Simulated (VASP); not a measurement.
## Be: single point with LDA

Be:

```
Be
1.0
     2.17295    0.00000    0.00000
     0.00000    2.17295    0.00000
     0.00000    0.00000    2.17295
Be
1
Direct
  0.00000 0.00000 0.00000
```

| Item | Value |
| --- | --- |
| Program | VASP 6.6.1 |
| Task | single point |
| Functional | LDA |
| Potentials or basis | VASP PAW LDA potentials, release 64 (Be) |
| Cutoff | 600 eV |
| k mesh | 15 × 15 × 15 |
| Occupations | fermi-dirac, width 0.05 eV |
| Spin | no spin polarisation |

The pressure is -3.2 GPa. The band gap on the k mesh is zero (band 1 reaches 9.34 eV, above the bottom of band 2 at 3.14 eV).

Levels at points of the mesh, in eV from the Fermi level:
```
           k point  band 1  band 2  band 3  band 4  band 5
(0.00, 0.00, 0.00)   -9.61   13.29   13.29   13.29   19.23
```

It took 8.4 s on 1 thread of Intel(R) Xeon(R) Platinum 8259CL CPU @ 2.50GHz (Skylake/Cascade Lake), with other jobs on the host, peak memory 0.11 GiB.
